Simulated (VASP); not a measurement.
# Au (P6_3/mmc) in VASP: a series of runs

The runs below take Au through single point, with PBE.

Everything below comes from runs of VASP 6.6.1. Logs are shortened: lines on timing, memory, paths and dates and some standing lists are left out, and cuts for length are marked.

**1. The cell of the first run**

The structure is hexagonal, space group P6_3/mmc (No. 194). The conventional cell has a = 2.900 Å, b = 2.900 Å, c = 4.734 Å, α = 90.00°, β = 90.00°, γ = 120.00°. Au (site symmetry -6m2) has 12 Au at 2.90 Å within 3.8 Å.

This isn't the form of Au at room conditions, which is fcc.

**2. Single point, PBE (zz strain of -3 %)**

File INCAR:

```
SYSTEM = Au
  PREC = Accurate
  ENCUT = 500
  EDIFF = 1E-6
  ISMEAR = -1
  SIGMA = 0.03
  LREAL = .FALSE.
  LASPH = .TRUE.
  NELM = 120
  ALGO = Normal
  ISIF = 2
  LWAVE = .FALSE.
  LCHARG = .FALSE.
  GGA = PE
  NBANDS = 18
  GGA_COMPAT = .FALSE.
```

File KPOINTS:

```
regular mesh
0
G
  14 14 8
  0 0 0
```

File POSCAR:

```
Au
1.0
    2.8999984104      0.0000000000      0.0000000000
   -1.4499992052      2.5114722944      0.0000000000
    0.0000000000      0.0000000000      4.7336000000
Au
2
Direct
    0.3333333333      0.6666666667      0.7500000000
    0.6666666667      0.3333333333      0.2500000000
```

Potentials or basis: VASP PAW PBE potentials, release 64 (Au).

Launch:

```sh
cat potpaw_PBE.64/Au/POTCAR > POTCAR
mpirun -np 1 vasp_std > vasp.out
```

OUTCAR:

```text
SYSTEM = Au
   PREC = Accurate
   ENCUT = 500
   EDIFF = 1E-6
   ISMEAR = -1
   LREAL = .FALSE.
   LASPH = .TRUE.
   NELM = 120
   ISIF = 2
   GGA = PE

 ion  position               nearest neighbor table
   1  0.333  0.667  0.750-   2 2.90   2 2.90   2 2.90   2 2.90   2 2.90   2 2.90
   2  0.667  0.333  0.250-   1 2.90   1 2.90   1 2.90   1 2.90   1 2.90   1 2.90

  LATTYP: Found a hexagonal cell.
 ALAT       =     2.8999984104
 C/A-ratio  =     1.6322767568

  Lattice vectors:

 A1 = (   2.8999984104,   0.0000000000,   0.0000000000)
 A2 = (  -1.4499992052,   2.5114722944,   0.0000000000)
 A3 = (   0.0000000000,   0.0000000000,   4.7336000000)

Analysis of symmetry for initial positions (statically):
=====================================================================
 Subroutine PRICEL returns:
 Original cell was already a primitive cell.

 Routine SETGRP: Setting up the symmetry group for a
 hexagonal supercell.

 Subroutine GETGRP returns: Found 24 space group operations
 (whereof 12 operations were pure point group operations)
 out of a pool of 24 trial point group operations.

The static configuration has the point symmetry D_3d.
 The point group associated with its full space group is D_6h.

Analysis of symmetry for dynamics (positions and initial velocities):
=====================================================================
 Subroutine PRICEL returns:
 Original cell was already a primitive cell.

 Routine SETGRP: Setting up the symmetry group for a
 hexagonal supercell.

 Subroutine GETGRP returns: Found 24 space group operations
 (whereof 12 operations were pure point group operations)
 out of a pool of 24 trial point group operations.

The dynamic configuration has the point symmetry D_3d.
 The point group associated with its full space group is D_6h.

 Subroutine INISYM returns: Found 24 space group operations
 (whereof 12 operations are pure point group operations),
 and found     1 'primitive' translations

----------------------------------------------------------------------------------------

                                     Primitive cell

  volume of cell :      34.4761

  direct lattice vectors                    reciprocal lattice vectors
     2.899998410  0.000000000  0.000000000     0.344827775  0.199086409  0.000000000
    -1.449999205  2.511472294  0.000000000     0.000000000  0.398172818  0.000000000
     0.000000000  0.000000000  4.733600000     0.000000000  0.000000000  0.211255704

  length of vectors
     2.899998410  2.899998410  4.733600000     0.398172818  0.398172818  0.211255704

  position of ions in fractional coordinates (direct lattice)
     0.333333333  0.666666667  0.750000000
     0.666666667  0.333333333  0.250000000

  ion indices of the primitive-cell ions
   primitive index   ion index
                 1           1
                 2           2

----------------------------------------------------------------------------------------

 KPOINTS: regular mesh

Automatic generation of k-mesh.
 Grid dimensions read from file:
 generate k-points for:   14   14    8

 Generating k-lattice:

  Cartesian coordinates                     Fractional coordinates (reciprocal lattice)
     0.024630555  0.014220458  0.000000000     0.071428571  0.000000000  0.000000000
     0.000000000  0.028440916  0.000000000     0.000000000  0.071428571  0.000000000
     0.000000000  0.000000000  0.026406963     0.000000000  0.000000000  0.125000000

  Length of vectors
     0.028440916  0.028440916  0.026406963

  Shift w.r.t. Gamma in fractional coordinates (k-lattice)
     0.000000000  0.000000000  0.000000000

 Subroutine IBZKPT returns following result:
 ===========================================

 Found    120 irreducible k-points:

 Following reciprocal coordinates:
            Coordinates               Weight
  0.000000  0.000000  0.000000      1.000000
  0.071429  0.000000  0.000000      6.000000
  0.142857  0.000000  0.000000      6.000000
  0.214286  0.000000  0.000000      6.000000
  0.285714 -0.000000  0.000000      6.000000
  0.357143  0.000000  0.000000      6.000000
[... 16 lines left out ...]
  0.285714  0.285714  0.000000      6.000000
  0.357143  0.285714  0.000000      6.000000
 [... further k-points ...]
   k-points           NKPTS =    120   k-points in BZ     NKDIM =    120   number of bands    NBANDS=     18
   number of dos      NEDOS =    301   number of ions     NIONS =      2
   total plane-waves  NPLWV =  20736
   dimension x,y,z NGX =    24 NGY =   24 NGZ =   36
   dimension x,y,z NGXF=    48 NGYF=   48 NGZF=   72
   ions per type =               2
   NGX,Y,Z   is equivalent  to a cutoff of  13.76, 13.76, 12.64 a.u.
   NGXF,Y,Z  is equivalent  to a cutoff of  27.52, 27.52, 25.29 a.u.
 SYSTEM =  Au
   PREC   = accura    normal or accurate (medium, high low for compatibility)
   ISTART =      0    job   : 0-new  1-cont  2-samecut
   ICHARG =      2    charge: 1-file 2-atom 10-const
   ISPIN  =      1    spin polarized calculation?
   LNONCOLLINEAR =      F non collinear calculations
   LSORBIT =      F    spin-orbit coupling
   LASPH  =      T    aspherical Exc in radial PAW
   ENCUT  =  500.0 eV  36.75 Ry    6.06 a.u.   5.29  5.29  8.63*2*pi/ulx,y,z
   NELM   =    120;   NELMIN=  2; NELMDL= -5     # of ELM steps
   EDIFF  = 0.1E-05   stopping-criterion for ELM
   LREAL  =      F    real-space projection
[... 7 lines left out ...]
   TEBEG  =    0.0;   TEEND  =   0.0 temperature during run
   PSTRESS=    0.0 pullay stress
   NELECT =      22.0000    total number of electrons
   NUPDOWN=      -1.0000    fix difference up-down
   EMIN   =  10.00;   EMAX   =-10.00  energy-range for DOS
   EFERMI =   0.00;   METHOD = LEGACY
   ISMEAR =    -1;   SIGMA  =   0.03  broadening in eV -4-tet -1-fermi 0-gaus
   EFERMI_NEDOS =   21; number of points for ismear=-14 and -15
   IALGO  =     38    algorithm
   IMIX   =      4    mixing-type and parameters
     AMIX     =   0.40;   BMIX     =  1.00
     AMIX_MAG =   1.60;   BMIX_MAG =  1.00
  volume/ion in A,a.u.               =      17.24       116.33
  Fermi-wavevector in a.u.,A,eV,Ry     =   1.409429  2.663434 27.027833  1.986490
  Thomas-Fermi vector in A             =   2.531486
   LORBIT       =      0    0 simple, 1 ext, 2 COOP (PROOUT), +10 PAW based schemes
   GGA     = PE    functional components
   LHFCALC =     F    Hartree Fock is set to
   AEXX    =    0.0000 exact exchange contribution
   IVDW    =     0    specifies the selected vdW correction
   LEPSILON=     F    determine dielectric tensor
   LRPA    =     F    only Hartree local field effects (RPA)
 non-spin polarized calculation
  energy-cutoff  :      500.00
  volume of cell :       34.48
 maximum number of plane-waves:       889
 NGX is ok and might be reduce to    24

 number of electron      22.0000004 magnetization

 Free energy of the ion-electron system (eV)
  ---------------------------------------------------
  ext. energy  EPLUGINS =         0.00000000
  ---------------------------------------------------
  free energy    TOTEN  =        -6.38767002 eV

  energy without entropy =       -6.38417705  energy(sigma->0) =       -6.38592353

 E-fermi :   9.1955     XC(G=0): -12.6478

 val. band max:        9.1931447872   @ k =   0.5000   0.0000   0.3750
 cond. band min:       9.1980758410   @ k =   0.2857   0.2143   0.2500
 fundamental gap:      0.0049310538
 Fermi energy:         9.1954675342

 k-point     1 :       0.0000    0.0000    0.0000
  band No.  band energies     occupation
      1      -0.4512      2.00000
      2       2.0713      2.00000
      3       4.6437      2.00000
      4       4.7650      2.00000
      5       4.7650      2.00000
      6       5.1064      2.00000
[... 10 lines left out ...]
     17      27.2519      0.00000
     18      27.2519      0.00000

 k-point     2 :       0.0714    0.0000    0.0000
  band No.  band energies     occupation
      1      -0.2949      2.00000
      2       2.1954      2.00000
      3       4.5064      2.00000
      4       4.8679      2.00000
      5       4.8898      2.00000
      6       5.0559      2.00000
[... 10 lines left out ...]
     17      26.4187      0.00000
     18      26.8942      0.00000

 k-point     3 :       0.1429    0.0000    0.0000
  band No.  band energies     occupation
      1       0.1572      2.00000
      2       2.5243      2.00000
      3       4.2961      2.00000
      4       4.8808      2.00000
      5       5.0872      2.00000
      6       5.1667      2.00000
[... 10 lines left out ...]
     17      26.0784      0.00000
     18      27.0344      0.00000

 k-point     4 :       0.2143    0.0000    0.0000
  band No.  band energies     occupation
      1       0.8438      2.00000
      2       2.8732      2.00000
      3       4.1871      2.00000
      4       4.4463      2.00000
      5       4.7342      2.00000
      6       5.1630      2.00000
[... 10 lines left out ...]
     17      25.7255      0.00000
     18      26.5003      0.00000

 k-point     5 :       0.2857   -0.0000    0.0000
  band No.  band energies     occupation
      1       1.6177      2.00000
      2       2.9316      2.00000
      3       3.8529      2.00000
      4       4.3875      2.00000
      5       4.7478      2.00000
      6       4.9541      2.00000
[... 10 lines left out ...]
     17      23.9482      0.00000
     18      25.8791      0.00000

 k-point     6 :       0.3571    0.0000    0.0000
  band No.  band energies     occupation
      1       2.2146      2.00000
      2       2.7763      2.00000
      3       3.4051      2.00000
      4       4.7430      2.00000
      5       4.7825      2.00000
      6       5.0557      2.00000
[... 307 lines left out ...]
 k-point    21 :       0.2857    0.2143    0.0000
  band No.  band energies     occupation
      1       3.1191      2.00000
      2       3.2340      2.00000
      3       3.4459      2.00000
      4       4.1477      2.00000
      5       4.4706      2.00000
      6       5.0467      2.00000
[... 10 lines left out ...]
     17      22.5221      0.00000
     18      23.0262      0.00000

 k-point    22 :       0.3571    0.2143    0.0000
  band No.  band energies     occupation
      1       3.1156      2.00000
      2       3.2528      2.00000
      3       3.3279      2.00000
      4       4.5055      2.00000
      5       4.5520      2.00000
      6       4.8708      2.00000
[... 10 lines left out ...]
     17      21.3867      0.00000
     18      22.4616      0.00000

 k-point    23 :       0.2857    0.2857    0.0000
  band No.  band energies     occupation
      1       3.1380      2.00000
      2       3.4032      2.00000
      3       3.6705      2.00000
      4       4.1814      2.00000
      5       4.4834      2.00000
      6       4.8429      2.00000
[... 10 lines left out ...]
     17      20.9543      0.00000
     18      21.5787      0.00000

 k-point    24 :       0.3571    0.2857    0.0000
  band No.  band energies     occupation
      1       3.1055      2.00000
      2       3.5526      2.00000
      3       3.6173      2.00000
      4       4.2959      2.00000
      5       4.5494      2.00000
      6       4.7078      2.00000
[... 10 lines left out ...]
     17      20.3731      0.00000
     18      20.6506      0.00000

 [... further k-points ...]
[... 5 lines left out ...]
  --------------------------------------------------------------------------------------
  -------------------------------------------------------------------------------------
  Total        1.2817858      1.2817858      1.7094948      0.0000000      0.0000000     -0.0000000
  in kB       59.5673573     59.5673573     79.4439186      0.0000000      0.0000000     -0.0000000
  external PRESSURE =      66.1928778 kB  Pullay stress =       0.0000000 kB

 VOLUME and BASIS-vectors are now :
 -----------------------------------------------------------------------------
  energy-cutoff  :      500.00
  volume of cell :       34.48
      direct lattice vectors                 reciprocal lattice vectors
     2.899998410  0.000000000  0.000000000     0.344827775  0.199086409  0.000000000
    -1.449999205  2.511472294  0.000000000     0.000000000  0.398172818  0.000000000
     0.000000000  0.000000000  4.733600000     0.000000000  0.000000000  0.211255704

 POSITION                                       TOTAL-FORCE (eV/Angst)
 -----------------------------------------------------------------------------------
     -0.00000      1.67431      3.55020        -0.000000      0.000000      0.000000
      1.45000      0.83716      1.18340         0.000000      0.000000      0.000000
 -----------------------------------------------------------------------------------
    total drift:                               -0.000000      0.000000     -0.000000

  FREE ENERGIE OF THE ION-ELECTRON SYSTEM (eV)
  ---------------------------------------------------
  free  energy   TOTEN  =        -6.3876700181 eV

  energy  without entropy=       -6.3841770482  energy(sigma->0) =       -6.38592353
```

Wall time 38 s (1 thread of Intel Xeon 8259CL, shared host); peak memory 0.19 GiB.

What came out:

* Free energy: -6.3877 eV
* Pressure: 6.6 GPa
* Band gap on the k mesh: zero (bands 11 and 12 overlap by 6.43 eV)

Caveat: the cell differs from its parent crystal (zz strain of -3 %); the cell stands under pressure; spin-orbit coupling is left out, which moves the levels of the heavy elements.

**3. Single point, PBE (zz strain of -2 %)**

File INCAR:

```
SYSTEM = Au
  ALGO = Normal
  EDIFF = 1E-6
  ENCUT = 500
  GGA = PE
  GGA_COMPAT = .False.
  ISIF = 2
  ISMEAR = -1
  LASPH = .True.
  LCHARG = .False.
  LREAL = .False.
  LWAVE = .False.
  NBANDS = 18
  NELM = 120
  PREC = Accurate
  SIGMA = 0.03
```

File KPOINTS:

```
k-points
0
Gamma
  14 14 8
  0 0 0
```

POSCAR, as its differences from that of step 2:

```diff
@@ -4,3 +4,3 @@
    -1.4499992052      2.5114722944      0.0000000000
-    0.0000000000      0.0000000000      4.7336000000
+    0.0000000000      0.0000000000      4.7824000000
 Au
```

Potentials or basis: VASP PAW PBE potentials, release 64 (Au).

Launch:

```sh
cat potpaw_PBE.64/Au/POTCAR > POTCAR
mpirun -np 1 vasp_std > vasp.out
```

OUTCAR:

```text
SYSTEM = Au
   EDIFF = 1E-6
   ENCUT = 500
   GGA = PE
   ISIF = 2
   ISMEAR = -1
   LASPH = .True.
   LREAL = .False.
   NELM = 120
   PREC = Accurate

 ion  position               nearest neighbor table
   1  0.333  0.667  0.750-   2 2.92   2 2.92   2 2.92   2 2.92   2 2.92   2 2.92
   2  0.667  0.333  0.250-   1 2.92   1 2.92   1 2.92   1 2.92   1 2.92   1 2.92

  LATTYP: Found a hexagonal cell.
 ALAT       =     2.8999984104
 C/A-ratio  =     1.6491043522

  Lattice vectors:

 A1 = (   2.8999984104,   0.0000000000,   0.0000000000)
[... 192 lines left out ...]
      5       4.6472      2.00000
      6       4.9693      2.00000
[... 481 lines left out ...]
      5       4.4425      2.00000
      6       4.5889      2.00000
[... 10 lines left out ...]
     17      20.1142      0.00000
     18      20.3702      0.00000

 [... further k-points ...]
[... 5 lines left out ...]
  --------------------------------------------------------------------------------------
  -------------------------------------------------------------------------------------
  Total        0.9849912      0.9849912      1.1788437     -0.0000000     -0.0000000      0.0000000
  in kB       45.3075815     45.3075815     54.2244014     -0.0000000     -0.0000000      0.0000000
  external PRESSURE =      48.2798548 kB  Pullay stress =       0.0000000 kB

 VOLUME and BASIS-vectors are now :
 -----------------------------------------------------------------------------
  energy-cutoff  :      500.00
  volume of cell :       34.83
      direct lattice vectors                 reciprocal lattice vectors
     2.899998410  0.000000000  0.000000000     0.344827775  0.199086409  0.000000000
    -1.449999205  2.511472294  0.000000000     0.000000000  0.398172818  0.000000000
     0.000000000  0.000000000  4.782400000     0.000000000  0.000000000  0.209100033

 POSITION                                       TOTAL-FORCE (eV/Angst)
 -----------------------------------------------------------------------------------
     -0.00000      1.67431      3.58680        -0.000000      0.000000      0.000000
      1.45000      0.83716      1.19560         0.000000     -0.000000      0.000000
 -----------------------------------------------------------------------------------
    total drift:                               -0.000000      0.000000     -0.000000

  FREE ENERGIE OF THE ION-ELECTRON SYSTEM (eV)
  ---------------------------------------------------
  free  energy   TOTEN  =        -6.4027814134 eV

  energy  without entropy=       -6.3996213417  energy(sigma->0) =       -6.40120138
```

OSZICAR:

```text
N       E                     dE             d eps       ncg     rms          rms(c)
DAV:   1     0.120628084656E+03    0.12063E+03   -0.11496E+04  4328   0.115E+03
DAV:   2    -0.498092845559E+01   -0.12561E+03   -0.11963E+03  4598   0.256E+02
DAV:   3    -0.692705914327E+01   -0.19461E+01   -0.19365E+01  5150   0.325E+01
DAV:   4    -0.693539943837E+01   -0.83403E-02   -0.83393E-02  4818   0.221E+00
DAV:   5    -0.693547479946E+01   -0.75361E-04   -0.75361E-04  4824   0.225E-01    0.124E+01
DAV:   6    -0.644052925307E+01    0.49495E+00   -0.92766E-01  4448   0.886E+00    0.799E+00
DAV:   7    -0.640703715814E+01    0.33492E-01   -0.10016E-01  4772   0.290E+00    0.335E+00
DAV:   8    -0.640280835753E+01    0.42288E-02   -0.94547E-03  4536   0.798E-01    0.375E-01
DAV:   9    -0.640276794122E+01    0.40416E-04   -0.61593E-05  4814   0.696E-02    0.353E-02
DAV:  10    -0.640278158211E+01   -0.13641E-04   -0.68021E-06  4862   0.253E-02    0.535E-03
DAV:  11    -0.640278141339E+01    0.16872E-06   -0.22895E-07  2424   0.381E-03
   1 F= -.64027814E+01 E0= -.64012014E+01  d E =-.316007E-02
```

stdout:

```text
POSCAR found type information on POSCAR Au
 POSCAR found :  1 types and       2 ions
 scaLAPACK will be used
 LDA part: xc-table for (Slater+PW92), standard interpolation
 POSCAR, INCAR and KPOINTS ok, starting setup
 FFT: planning ... GRIDC
 FFT: planning ... GRID_SOFT
 FFT: planning ... GRID
 WAVECAR not read
 entering main loop
```

Run time: 38 s. Hardware: 1 thread of Intel Xeon 8259CL, shared host; peak memory 0.19 GiB.

What came out:

```
Free energy            : -6.4028 eV
Pressure               : 4.8 GPa
Band gap on the k mesh : zero (bands 11 and 12 overlap by 6.41 eV)
```

Stress tensor (GPa, compression positive):
```
4.53 0.00 0.00
0.00 4.53 0.00
0.00 0.00 5.42
```

Levels at points of the mesh, in eV from the Fermi level:
```csv
k point,band 7,band 8,band 9,band 10,band 11,band 12,band 13,band 14,band 15,band 16
"(0.00, 0.00, 0.00)",-4.09,-3.53,-3.53,-2.12,-2.12,-0.86,2.86,14.55,16.06,16.81
"(0.50, 0.00, 0.00)",-3.61,-1.88,-1.85,-1.68,0.37,1.49,5.88,7.37,7.37,10.13
"(0.00, 0.00, 0.50)",-4.47,-4.47,-2.57,-2.57,-2.57,-2.57,10.95,10.95,14.84,14.84
"(0.50, 0.00, 0.50)",-2.33,-2.33,-1.76,-1.76,0.54,0.54,3.87,3.87,13.46,13.46
```

Caveat: the cell differs from its parent crystal (zz strain of -2 %); the cell stands under pressure; spin-orbit coupling is left out, which moves the levels of the heavy elements.

(Part 1 of 2 ends here.)

The gap in the log of VASP goes by the Fermi energy; the results here count the filled bands.